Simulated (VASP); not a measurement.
# SrAg2B2 (C2/m) in VASP: notebook, part 2 of 2

VASP 6.6.1. Earlier steps stand in the parts before.

## Step 5: Relaxation of cell and atoms, PBE

INCAR reads:

```
  PREC = Accurate
  ENCUT = 600
  EDIFF = 1E-7
  ISMEAR = 0
  SIGMA = 0.1
  LREAL = False
  LASPH = True
  NELM = 100
  ALGO = Fast
  ISIF = 3
  LWAVE = False
  LCHARG = False
  GGA = PE
  IBRION = 2
  NSW = 90
  EDIFFG = -0.04
```

KPOINTS reads:

```
Automatic mesh
0
Gamma
  6 6 2
```

POSCAR reads:

```
SrAg2B2
1.0
    2.8672543700     -1.6529165200      0.0000000000
    2.8672543700      1.6529165200      0.0000000000
   -1.8649554000      0.0000000000      7.5638507800
Sr Ag B
1 2 2
Direct
    0.0000000000      0.0000000000      0.5000000000
    0.2248049800      0.2248049800      0.1648365000
    0.7751950200      0.7751950200      0.8351635000
    0.3967544400      0.3967544400      0.6953097600
    0.6032455600      0.6032455600      0.3046902400
```

Potentials or basis: VASP PAW PBE potentials, release 64 (Sr_sv, Ag, B).

On the command line:

```sh
$ cat potpaw_PBE.64/Sr_sv/POTCAR potpaw_PBE.64/Ag/POTCAR potpaw_PBE.64/B/POTCAR > POTCAR
$ mpirun -np 1 vasp_std > vasp.out
```

OUTCAR:

```text
PREC = Accurate
   ENCUT = 600
   EDIFF = 1E-7
   ISMEAR = 0
   LREAL = False
   LASPH = True
   NELM = 100
   ISIF = 3
   GGA = PE
   IBRION = 2
   NSW = 90
   EDIFFG = -0.04

 ion  position               nearest neighbor table
   1  0.000  0.000  0.500-   5 2.41   5 2.41   4 2.41   4 2.41   4 2.42   5 2.42   2 3.17   3 3.17
                             2 3.17   3 3.17   2 3.18   3 3.18
   2  0.225  0.225  0.165-   5 2.18   5 2.18   5 2.18   3 3.13   3 3.13   1 3.17   1 3.17   3 3.17
                             1 3.18
   3  0.775  0.775  0.835-   4 2.18   4 2.18   4 2.18   2 3.13   2 3.13   1 3.17   1 3.17   2 3.17
                             1 3.18
   4  0.397  0.397  0.695-   3 2.18   3 2.18   3 2.18   1 2.41   1 2.41   1 2.42
   5  0.603  0.603  0.305-   2 2.18   2 2.18   2 2.18   1 2.41   1 2.41   1 2.42

  LATTYP: Found a base centered monoclinic cell.
 ALAT       =     5.7345087400
 B/A-ratio  =     0.5764806001
 C/A-ratio  =     1.3585073179
 COS(beta)  =    -0.2393923395

  Lattice vectors:

 A1 = (   2.8672543700,  -1.6529165200,   0.0000000000)
 A2 = (   2.8672543700,   1.6529165200,   0.0000000000)
 A3 = (  -1.8649554000,   0.0000000000,   7.5638507800)

Analysis of symmetry for initial positions (statically):
=====================================================================
 Subroutine PRICEL returns:
 Original cell was already a primitive cell.

 Routine SETGRP: Setting up the symmetry group for a
 base centered monoclinic supercell.

 Subroutine GETGRP returns: Found  4 space group operations
[... 213 lines left out ...]
 number of electron      38.0000005 magnetization

 E-fermi :   3.9170     XC(G=0):  -9.9808

 val. band max:        3.8907820081   @ k =   0.3333   0.1667   0.5000
 cond. band min:       3.9196804698   @ k =  -0.1667   0.1667   0.5000
 fundamental gap:      0.0288984617
 Fermi energy:         3.9169926195

 k-point     1 :       0.0000    0.0000    0.0000
  band No.  band energies     occupation
      1     -30.4621      2.00000
      2     -12.7213      2.00000
      3     -12.2700      2.00000
      4     -12.2659      2.00000
      5      -4.0908      2.00000
      6      -3.1871      2.00000
[... 686 lines left out ...]
  FREE ENERGIE OF THE ION-ELECTRON SYSTEM (eV)
  ---------------------------------------------------
  free  energy   TOTEN  =       -16.0488699646 eV

  energy  without entropy=      -16.0305789378  energy(sigma->0) =      -16.03972445

[... ionic steps 4 to 25 ...]

--------------------------------------- Ionic step       26  -------------------------------------------

 number of electron      38.0000005 magnetization

------------------------ aborting loop because EDIFF is reached ----------------------------------------
[... 73 lines left out ...]
--------------------------------------- Ionic step       28  -------------------------------------------

 number of electron      38.0000005 magnetization

 Free energy of the ion-electron system (eV)
  ---------------------------------------------------
  ext. energy  EPLUGINS =         0.00000000
  ---------------------------------------------------
  free energy    TOTEN  =       -18.92639924 eV

  energy without entropy =      -18.92081407  energy(sigma->0) =      -18.92360666

 E-fermi :   5.0855     XC(G=0): -10.4855

 val. band max:        4.9984598577   @ k =   0.1667   0.0000   0.5000
 cond. band min:       5.1022674916   @ k =  -0.3333   0.3333   0.5000
 fundamental gap:      0.1038076340
 Fermi energy:         5.0855356159

 k-point     1 :       0.0000    0.0000    0.0000
  band No.  band energies     occupation
      1     -29.9127      2.00000
      2     -11.9966      2.00000
      3     -11.8626      2.00000
      4     -11.8625      2.00000
      5      -4.9160      2.00000
      6      -1.0503      2.00000
[... 647 lines left out ...]
  FREE ENERGIE OF THE ION-ELECTRON SYSTEM (eV)
  ---------------------------------------------------
  free  energy   TOTEN  =       -18.9263992373 eV

  energy  without entropy=      -18.9208140731  energy(sigma->0) =      -18.92360666

 reached required accuracy - stopping structural energy minimisation
```

OSZICAR:

```text
N       E                     dE             d eps       ncg     rms          rms(c)
DAV:   1     0.257745779201E+03    0.25775E+03   -0.21313E+04  1196   0.179E+03
DAV:   2    -0.112263078204E+02   -0.26897E+03   -0.26238E+03  1413   0.378E+02
DAV:   3    -0.256251575045E+02   -0.14399E+02   -0.14240E+02  1927   0.762E+01
[... 454 lines left out ...]
RMM:   8    -0.189263987532E+02   -0.60516E-06   -0.48210E-06  1615   0.948E-03    0.204E-03
RMM:   9    -0.189263989703E+02   -0.21710E-06   -0.15683E-06  1248   0.469E-03    0.178E-03
RMM:  10    -0.189263994904E+02   -0.52011E-06   -0.75178E-07  1228   0.447E-03    0.225E-03
RMM:  11    -0.189263992216E+02    0.26883E-06   -0.28694E-07   924   0.314E-03    0.691E-04
RMM:  12    -0.189263992373E+02   -0.15748E-07   -0.15559E-07   788   0.223E-03
  28 F= -.18926399E+02 E0= -.18923607E+02  d E =-.633825E-03
```

It took 14 min on 1 thread of AMD EPYC 9R45 (Zen 5), shared host; peak memory 0.24 GiB.

Results:

```yaml
Free_energy: -18.9264 eV
Relaxed_volume: 17.70 Å³/atom
Relaxed_cell: a = 4.142 Å, b = 4.142 Å, c = 6.387 Å, α = 108.50°, β = 108.50°, γ = 60.27°
Space_group_after_relaxing_to_0.1_Å: R-3m (No. 166)
Energy_gained_by_relaxing: 956.0 meV/atom
Ionic_steps: 28
Pressure_after_relaxing: 0.0 GPa
Largest_force_after_relaxing: 0.019 eV/Å
Band_gap_on_the_k_mesh: zero (bands 19 and 20 overlap by 2.30 eV)
```

Forces on the atoms (eV/Å):
```
Sr   0.000  0.000  0.000
Ag   0.007  0.000  0.018
Ag  -0.007  0.000 -0.018
B    0.011  0.000 -0.014
B   -0.011  0.000  0.014
```

Stress tensor (GPa, compression positive):
```
-0.04  0.00  0.04
 0.00 -0.19  0.00
 0.04  0.00  0.10
```

The path:
```csv
step,energy change (eV),largest force (eV/Å),pressure (GPa),volume (Å³)
1,0.0000,2.9568,27.27,71.70
2,-1.8338,1.3387,-5.14,100.12
3,-1.9026,1.6001,-1.96,93.98
4,-2.1395,1.0794,-1.28,92.72
5,-2.3165,0.5222,1.05,90.32
6,-2.3912,0.4241,-0.70,91.87
7,-2.4930,0.2421,-4.72,96.33
8,-2.5222,0.2659,-4.68,96.03
9,-2.6155,0.3703,-4.64,95.10
10,-2.8549,0.6630,-4.65,93.08
11,-3.3936,1.3297,-2.94,88.33
12,-3.1776,4.2261,22.33,75.87
13,-3.3426,1.5774,-2.09,86.75
14,-3.8304,2.4272,3.21,81.68
15,-3.9793,2.0521,8.77,78.87
16,-3.9409,1.4933,10.94,78.05
17,-4.5285,0.9967,-2.46,90.43
18,-4.5291,0.9805,-2.72,90.83
19,-4.6629,0.8788,0.06,89.46
20,-4.6631,0.9690,0.19,89.41
21,-4.7600,0.3603,0.25,88.76
22,-4.7741,0.1979,0.43,88.33
23,-4.7740,0.1973,0.44,88.31
24,-4.7771,0.1323,-0.15,88.76
25,-4.7774,0.1073,-0.40,88.96
26,-4.7794,0.0507,-0.22,88.81
27,-4.7795,0.0643,-0.16,88.76
28,-4.7801,0.0189,-0.04,88.51
```

Final structure:
```yaml
crystal:
  lattice:
    - [3.58196, -2.07950, -0.01458]
    - [3.58196, 2.07950, -0.01458]
    - [-2.31891, 0.00000, 5.95104]
  atoms:
    - { symbol: Sr, position: [0.00000, 0.00000, 0.50000] }
    - { symbol: Ag, position: [0.20717, 0.20717, 0.12011] }
    - { symbol: Ag, position: [0.79283, 0.79283, 0.87989] }
    - { symbol: B, position: [0.45246, 0.45246, 0.86276] }
    - { symbol: B, position: [0.54754, 0.54754, 0.13724] }
```

Levels at points of the mesh, in eV from the Fermi level:
```
           k point  band 17  band 18  band 19  band 20  band 21  band 22
(0.00, 0.00, 0.00)    -2.38     0.93     1.52     1.52     2.41     2.53
(0.50, 0.00, 0.00)    -1.94    -1.45    -1.16     0.84     1.23     3.50
(0.50, 0.50, 0.00)    -1.92    -1.34    -1.20    -0.75     2.41     2.60
(0.00, 0.00, 0.50)    -1.10     1.25     1.25     2.08     2.45     3.86
(0.50, 0.00, 0.50)    -1.92    -1.30    -1.16    -0.79     2.43     2.64
(0.50, 0.50, 0.50)    -1.94    -1.49    -1.21     0.95     1.24     3.49
```

Caveat: the k points lie up to 0.53 Å⁻¹ apart in the final cell, too coarse for converged energies and pressures of a metal; the volume moved by over 15 % at a fixed basis, so the end points are rough.

## Step 6: Summary

```tsv
task	cell	k mesh	cutoff (eV)	gap on the mesh (eV)	pressure (GPa)	largest force (eV/Å)
single point	a = 3.310, b = 3.310, c = 7.790 Å, angles 102.0, 102.0, 59.9°, 5 atoms, atomic positions A	6 × 6 × 2	520	none	27.3	2.96
single point	a = 4.137, b = 4.137, c = 6.389 Å, angles 108.4, 108.4, 60.3°, 5 atoms, atomic positions B	6 × 6 × 2	520	none	0.0	0.02
single point	a = 4.137, b = 4.137, c = 6.389 Å, angles 108.4, 108.4, 60.3°, 5 atoms, atomic positions B	6 × 6 × 4	520	none	0.1	0.05
relaxation of cell and atoms	relaxed from a = 3.310, b = 3.310, c = 7.790 Å, angles 102.0, 102.0, 59.9°, 5 atoms, atomic positions A	6 × 6 × 2	600	none	0.0	0.02
```

Alike in all rows: level PBE; potentials or basis VASP PAW PBE potentials, release 64 (Sr_sv, Ag, B); no spin polarisation; smearing gaussian 0.1 eV.

Caveats: some runs use coarse meshes; forces of over 1 eV/Å act on the atoms, so gaps and moduli don't describe the material at rest (at least some runs); the volume moved by over 15 % at a fixed basis, so the end points are rough (at least some runs).

Absolute energies hang on the potentials; compare differences alone.

The gap in the log of VASP goes by the Fermi energy; the results here count the filled bands.